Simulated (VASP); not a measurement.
# ZrH4 (Ccce) in VASP: relaxation of cell and atoms with PBE

Aim: the relaxation of cell and atoms of ZrH4 with PBE.

Program: VASP 6.6.1. These are calculated values, not measurements. Logs are shortened: lines on timing, memory, paths and dates and some standing lists are left out, and cuts for length are marked.

## Step 1: The cell of the first run

Symmetry: Ccce, No. 68, orthorhombic system. Conventional cell: a = 4.592 Å, b = 8.412 Å, c = 4.557 Å, α = 90.00°, β = 90.00°, γ = 90.00°. Within 2.6 Å of Zr (site symmetry 222) lie 8 H at 2.00 Å. Within 2.8 Å of H (site symmetry 1) lie 2 Zr at 2.00 Å and 10 H at 2.17 to 2.71 Å.

The cell was generated, and may not be a known phase.

## Step 2: Relaxation of cell and atoms, PBE

INCAR

```
SYSTEM = ZrH4
PREC = Accurate ; ENCUT = 500
EDIFF = 1E-7 ; ISMEAR = 0
SIGMA = 0.15 ; LREAL = .False.
LASPH = .True. ; NELM = 120
ALGO = Normal ; ISIF = 3
LWAVE = .False. ; LCHARG = .False.
GGA = PE ; IBRION = 2
NSW = 36 ; EDIFFG = -0.08
GGA_COMPAT = .False. ; NELMIN = 4
```

KPOINTS

```
regular mesh
0
Gamma
  3 3 3
  0 0 0
```

POSCAR

```
ZrH4
1.0
    2.2958723100     -4.2061740300      0.0000000000
    2.2958723100      4.2061740300      0.0000000000
    0.0000000000      0.0000000000      4.5572777500
Zr H
2 8
Direct
    0.5000000000      0.5000000000      0.5000000000
    0.0000000000      0.0000000000      0.0000000000
    0.0494922600      0.3047177500      0.6753317100
    0.6952822500      0.9505077400      0.3246682900
    0.5494922600      0.8047177500      0.8246682900
    0.1952822500      0.4505077400      0.1753317100
    0.4505077400      0.1952822500      0.8246682900
    0.8047177500      0.5494922600      0.1753317100
    0.9505077400      0.6952822500      0.6753317100
    0.3047177500      0.0494922600      0.3246682900
```

Potentials or basis: VASP PAW PBE potentials, release 64 (Zr_sv, H).

Run with:

```bash
$ cat potpaw_PBE.64/Zr_sv/POTCAR potpaw_PBE.64/H/POTCAR > POTCAR
$ mpirun -np 1 vasp_std > vasp.out
```

OUTCAR:

```text
SYSTEM = ZrH4
   PREC = Accurate
   ENCUT = 500
   EDIFF = 1E-7
   ISMEAR = 0
   LREAL = .False.
   LASPH = .True.
   NELM = 120
   ISIF = 3
   GGA = PE
   IBRION = 2
   NSW = 36
   EDIFFG = -0.08
   NELMIN = 4

 ion  position               nearest neighbor table
   1  0.500  0.500  0.500-   3 2.00   4 2.00   9 2.00  10 2.00   7 2.00   8 2.00   5 2.00   6 2.00
                             2 3.23   2 3.23   2 3.23   2 3.23
   2  0.000  0.000  0.000-   5 2.00   6 2.00   7 2.00   8 2.00   3 2.00   4 2.00   9 2.00  10 2.00
                             1 3.23   1 3.23   1 3.23   1 3.23
   3  0.049  0.305  0.675-   1 2.00   2 2.00
   4  0.695  0.951  0.325-   1 2.00   2 2.00
   5  0.549  0.805  0.825-   2 2.00   1 2.00
   6  0.195  0.451  0.175-   2 2.00   1 2.00
   7  0.451  0.195  0.825-   2 2.00   1 2.00
   8  0.805  0.549  0.175-   2 2.00   1 2.00
   9  0.951  0.695  0.675-   1 2.00   2 2.00
  10  0.305  0.049  0.325-   1 2.00   2 2.00

  LATTYP: Found a base centered orthorhombic cell.
 ALAT       =     4.5917446200
 B/A-ratio  =     1.8320592185
 C/A-ratio  =     0.9924937311

  Lattice vectors:

 A1 = (   2.2958723100,  -4.2061740300,   0.0000000000)
 A2 = (   2.2958723100,   4.2061740300,   0.0000000000)
 A3 = (   0.0000000000,   0.0000000000,   4.5572777500)

Analysis of symmetry for initial positions (statically):
=====================================================================
 Subroutine PRICEL returns:
 Original cell was already a primitive cell.

 Routine SETGRP: Setting up the symmetry group for a
 base centered orthorhombic supercell.

 Subroutine GETGRP returns: Found  8 space group operations
 (whereof  4 operations were pure point group operations)
 out of a pool of  8 trial point group operations.

The static configuration has the point symmetry D_2 .
 The point group associated with its full space group is D_2h.

Analysis of symmetry for dynamics (positions and initial velocities):
=====================================================================
 Subroutine PRICEL returns:
 Original cell was already a primitive cell.

 Routine SETGRP: Setting up the symmetry group for a
 base centered orthorhombic supercell.

 Subroutine GETGRP returns: Found  8 space group operations
 (whereof  4 operations were pure point group operations)
 out of a pool of  8 trial point group operations.

The dynamic configuration has the point symmetry D_2 .
 The point group associated with its full space group is D_2h.

 Subroutine INISYM returns: Found  8 space group operations
 (whereof  4 operations are pure point group operations),
 and found     1 'primitive' translations

----------------------------------------------------------------------------------------

                                     Primitive cell

  volume of cell :      88.0178

  direct lattice vectors                    reciprocal lattice vectors
     2.295872310 -4.206174030  0.000000000     0.217782147 -0.118872875  0.000000000
     2.295872310  4.206174030  0.000000000     0.217782147  0.118872875  0.000000000
     0.000000000  0.000000000  4.557277750     0.000000000  0.000000000  0.219429242

  length of vectors
     4.791965112  4.791965112  4.557277750     0.248112522  0.248112522  0.219429242

  position of ions in fractional coordinates (direct lattice)
     0.500000000  0.500000000  0.500000000
     0.000000000  0.000000000  0.000000000
     0.049492260  0.304717750  0.675331710
     0.695282250  0.950507740  0.324668290
     0.549492260  0.804717750  0.824668290
     0.195282250  0.450507740  0.175331710
     0.450507740  0.195282250  0.824668290
     0.804717750  0.549492260  0.175331710
     0.950507740  0.695282250  0.675331710
     0.304717750  0.049492260  0.324668290

  ion indices of the primitive-cell ions
   primitive index   ion index
                 1           1
                 2           2
                 3           3
                 4           4
                 5           5
                 6           6
                 7           7
                 8           8
                 9           9
                10          10

----------------------------------------------------------------------------------------

 KPOINTS: regular mesh

Automatic generation of k-mesh.
 Grid dimensions read from file:
 generate k-points for:    3    3    3

 Generating k-lattice:

  Cartesian coordinates                     Fractional coordinates (reciprocal lattice)
     0.072594049 -0.039624292  0.000000000     0.333333333  0.000000000  0.000000000
     0.072594049  0.039624292  0.000000000     0.000000000  0.333333333  0.000000000
     0.000000000  0.000000000  0.073143081     0.000000000  0.000000000  0.333333333

  Length of vectors
     0.082704174  0.082704174  0.073143081

  Shift w.r.t. Gamma in fractional coordinates (k-lattice)
     0.000000000  0.000000000  0.000000000

 Subroutine IBZKPT returns following result:
 ===========================================

 Found      8 irreducible k-points:

 Following reciprocal coordinates:
            Coordinates               Weight
  0.000000  0.000000  0.000000      1.000000
  0.333333 -0.000000  0.000000      4.000000
  0.333333  0.333333  0.000000      2.000000
 -0.333333  0.333333  0.000000      2.000000
  0.000000  0.000000  0.333333      2.000000
  0.333333 -0.000000  0.333333      8.000000
  0.333333  0.333333  0.333333      4.000000
 -0.333333  0.333333  0.333333      4.000000
   k-points           NKPTS =      8   k-points in BZ     NKDIM =      8   number of bands    NBANDS=     22
   number of dos      NEDOS =    301   number of ions     NIONS =     10
   total plane-waves  NPLWV =  46656
   dimension x,y,z NGX =    36 NGY =   36 NGZ =   36
   dimension x,y,z NGXF=    72 NGYF=   72 NGZF=   72
   ions per type =               2   8
   NGX,Y,Z   is equivalent  to a cutoff of  12.49, 12.49, 13.13 a.u.
   NGXF,Y,Z  is equivalent  to a cutoff of  24.98, 24.98, 26.27 a.u.
 SYSTEM =  ZrH4
   PREC   = accura    normal or accurate (medium, high low for compatibility)
   ISTART =      0    job   : 0-new  1-cont  2-samecut
   ICHARG =      2    charge: 1-file 2-atom 10-const
   ISPIN  =      1    spin polarized calculation?
   LNONCOLLINEAR =      F non collinear calculations
   LSORBIT =      F    spin-orbit coupling
   LASPH  =      T    aspherical Exc in radial PAW
   ENCUT  =  500.0 eV  36.75 Ry    6.06 a.u.   8.74  8.74  8.31*2*pi/ulx,y,z
   NELM   =    120;   NELMIN=  4; NELMDL= -5     # of ELM steps
   EDIFF  = 0.1E-06   stopping-criterion for ELM
   LREAL  =      F    real-space projection
   EDIFFG = -.8E-01   stopping-criterion for IOM
   NSW    =     36    number of steps for IOM
   IBRION =      2    ionic relax: 0-MD 1-quasi-New 2-CG
   NFREE  =      1    steps in history (QN), initial steepest desc. (CG)
   ISIF   =      3    stress and relaxation
   ISYM   =      2    0-nonsym 1-usesym 2-fastsym
   POTIM  = 0.5000    time-step for ionic-motion
   TEBEG  =    0.0;   TEEND  =   0.0 temperature during run
   PSTRESS=    0.0 pullay stress
   NELECT =      32.0000    total number of electrons
   NUPDOWN=      -1.0000    fix difference up-down
   EMIN   =  10.00;   EMAX   =-10.00  energy-range for DOS
   EFERMI =   0.00;   METHOD = LEGACY
   ISMEAR =     0;   SIGMA  =   0.15  broadening in eV -4-tet -1-fermi 0-gaus
   EFERMI_NEDOS =   21; number of points for ismear=-14 and -15
   IALGO  =     38    algorithm
   IMIX   =      4    mixing-type and parameters
     AMIX     =   0.40;   BMIX     =  1.00
     AMIX_MAG =   1.60;   BMIX_MAG =  1.00
  volume/ion in A,a.u.               =       8.80        59.40
  Fermi-wavevector in a.u.,A,eV,Ry     =   1.168426  2.208006 18.574947  1.365220
  Thomas-Fermi vector in A             =   2.304913
   LORBIT       =      0    0 simple, 1 ext, 2 COOP (PROOUT), +10 PAW based schemes
   GGA     = PE    functional components
   LHFCALC =     F    Hartree Fock is set to
   AEXX    =    0.0000 exact exchange contribution
   IVDW    =     0    specifies the selected vdW correction
   LEPSILON=     F    determine dielectric tensor
   LRPA    =     F    only Hartree local field effects (RPA)
 conjugate gradient relaxation of ions
 non-spin polarized calculation
 Gauss-broadening in eV      SIGMA  =   0.15
  energy-cutoff  :      500.00
  volume of cell :       88.02
 maximum number of plane-waves:      2244
   NGX = 17   NGY = 17   NGZ = 17

--------------------------------------- Ionic step        1  -------------------------------------------

 number of electron      31.9999998 magnetization

 Free energy of the ion-electron system (eV)
  ---------------------------------------------------
  ext. energy  EPLUGINS =         0.00000000
  ---------------------------------------------------
  free energy    TOTEN  =       -44.44136453 eV

  energy without entropy =      -44.43902849  energy(sigma->0) =      -44.44019651

------------------------ aborting loop because EDIFF is reached ----------------------------------------

  FORCE on cell =-STRESS in cart. coord.  units (eV):
  Direction    XX          YY          ZZ          XY          YZ          ZX
  --------------------------------------------------------------------------------------
  -------------------------------------------------------------------------------------
  Total        4.6916231     -1.1666887      4.5734379      0.0000000      0.0000000      0.0000000
  in kB       85.4010548    -21.2370948     83.2497434      0.0000000      0.0000000      0.0000000
  external PRESSURE =      49.1379011 kB  Pullay stress =       0.0000000 kB

 VOLUME and BASIS-vectors are now :
 -----------------------------------------------------------------------------
  energy-cutoff  :      500.00
  volume of cell :       88.02
      direct lattice vectors                 reciprocal lattice vectors
     2.295872310 -4.206174030  0.000000000     0.217782147 -0.118872875  0.000000000
     2.295872310  4.206174030  0.000000000     0.217782147  0.118872875  0.000000000
     0.000000000  0.000000000  4.557277750     0.000000000  0.000000000  0.219429242
[... 222 lines left out ...]
 -----------------------------------------------------------------------------------
      2.40937      0.00000      2.38995         0.000000      0.000000      0.000000
      0.00000     -0.00000      0.00000         0.000000     -0.000000      0.000000
      0.85303      0.94358      3.23932        -0.057279     -0.042897     -0.055431
      3.96571      0.94358      1.54058         0.057279     -0.042897      0.055431
      3.26241      0.94358      3.93053        -0.057279     -0.042897      0.055431
      1.55634      0.94358      0.84937         0.057279     -0.042897     -0.055431
      1.55634     -0.94358      3.93053         0.057279      0.042897      0.055431
      3.26241     -0.94358      0.84937        -0.057279      0.042897     -0.055431
      3.96571     -0.94358      3.23932         0.057279      0.042897     -0.055431
      0.85303     -0.94358      1.54058        -0.057279      0.042897      0.055431
 -----------------------------------------------------------------------------------
    total drift:                                0.000000      0.000000      0.000000

  FREE ENERGIE OF THE ION-ELECTRON SYSTEM (eV)
  ---------------------------------------------------
  free  energy   TOTEN  =       -44.7870615592 eV

  energy  without entropy=      -44.7870589061  energy(sigma->0) =      -44.78706023

--------------------------------------- Ionic step        7  -------------------------------------------

 number of electron      32.0000001 magnetization

 Free energy of the ion-electron system (eV)
  ---------------------------------------------------
  ext. energy  EPLUGINS =         0.00000000
  ---------------------------------------------------
  free energy    TOTEN  =       -44.79398753 eV

  energy without entropy =      -44.79398451  energy(sigma->0) =      -44.79398602

 E-fermi :   2.8349     XC(G=0):  -9.3517

 val. band max:        2.3684015779   @ k =   0.3333  -0.0000   0.3333
 cond. band min:       3.2509686445   @ k =   0.0000   0.0000   0.0000
 fundamental gap:      0.8825670666
 Fermi energy:         2.8349426960

 k-point     1 :       0.0000    0.0000    0.0000
  band No.  band energies     occupation
      1     -45.6645      2.00000
      2     -45.6114      2.00000
      3     -23.8817      2.00000
      4     -23.7969      2.00000
      5     -23.7346      2.00000
      6     -23.7312      2.00000
[... 14 lines left out ...]
     21       6.9073      0.00000
     22       7.1483      0.00000
[... 195 lines left out ...]
 POSITION                                       TOTAL-FORCE (eV/Angst)
 -----------------------------------------------------------------------------------
      2.40027      0.00000      2.38499         0.000000      0.000000     -0.000000
      0.00000     -0.00000      0.00000         0.000000      0.000000     -0.000000
      0.84587      0.94397      3.22874        -0.051763     -0.031252     -0.047227
      3.95468      0.94397      1.54125         0.051763     -0.031252      0.047227
      3.24614      0.94397      3.92624        -0.051763     -0.031252      0.047227
      1.55441      0.94397      0.84375         0.051763     -0.031252     -0.047227
      1.55441     -0.94397      3.92624         0.051763      0.031252      0.047227
      3.24614     -0.94397      0.84375        -0.051763      0.031252     -0.047227
      3.95468     -0.94397      3.22874         0.051763      0.031252     -0.047227
      0.84587     -0.94397      1.54125        -0.051763      0.031252      0.047227
 -----------------------------------------------------------------------------------
    total drift:                                0.000000      0.000000      0.000000

  FREE ENERGIE OF THE ION-ELECTRON SYSTEM (eV)
  ---------------------------------------------------
  free  energy   TOTEN  =       -44.7939875251 eV

  energy  without entropy=      -44.7939845065  energy(sigma->0) =      -44.79398602

 reached required accuracy - stopping structural energy minimisation
```

Run time: 2.3 min. Hardware: 1 thread of Intel Xeon 8481C, shared host; peak memory 0.21 GiB.

What came out:

| Property | Result |
| --- | --- |
| Free energy | -44.7940 eV |
| Relaxed volume | 9.29 Å³/atom |
| Relaxed cell | a = 4.715 Å, b = 4.715 Å, c = 4.770 Å, α = 90.00°, β = 90.00°, γ = 118.79° |
| Space group after relaxing (to 0.1 Å) | Ccce (No. 68) |
| Energy gained by relaxing | 35.3 meV/atom |
| Ionic steps | 7 |
| Pressure after relaxing | 0.3 GPa |
| Largest force after relaxing | 0.077 eV/Å |
| Band gap on the k mesh | 0.88 eV (least direct gap 0.95 eV) |

Forces in eV/Å, atoms in the order of the input:
```
Zr   0.000  0.000  0.000
Zr   0.000  0.000  0.000
H   -0.052 -0.031 -0.047
H    0.052 -0.031  0.047
H   -0.052 -0.031  0.047
H    0.052 -0.031 -0.047
H    0.052  0.031  0.047
H   -0.052  0.031 -0.047
H    0.052  0.031 -0.047
H   -0.052  0.031  0.047
```

Step by step:
```csv
step,energy change (eV),largest force (eV/Å),pressure (GPa),volume (Å³)
1,0.0000,0.3290,4.91,88.02
2,-0.1845,0.3651,0.69,91.48
3,-0.2349,0.3887,-2.86,94.86
4,-0.3187,0.2129,-1.55,94.01
5,-0.3454,0.0908,-0.11,93.09
6,-0.3457,0.0905,-0.23,93.17
7,-0.3526,0.0767,0.25,92.92
```

Final structure:
```
Zr H
1.0
     2.40027   -4.05776    0.00000
     2.40027    4.05776    0.00000
     0.00000    0.00000    4.76999
Zr H
2 8
Cartesian
  2.4003 0.0000 2.3850
  0.0000 0.0000 0.0000
  0.8459 0.9440 3.2287
  3.9547 0.9440 1.5412
  3.2461 0.9440 3.9262
  1.5544 0.9440 0.8437
  1.5544 -0.9440 3.9262
  3.2461 -0.9440 0.8437
  3.9547 -0.9440 3.2287
  0.8459 -0.9440 1.5412
```

Caveat: the k points lie up to 0.51 Å⁻¹ apart in the final cell; the relaxation stopped at a loose force limit of 0.08 eV/Å, so its end isn't a converged minimum.
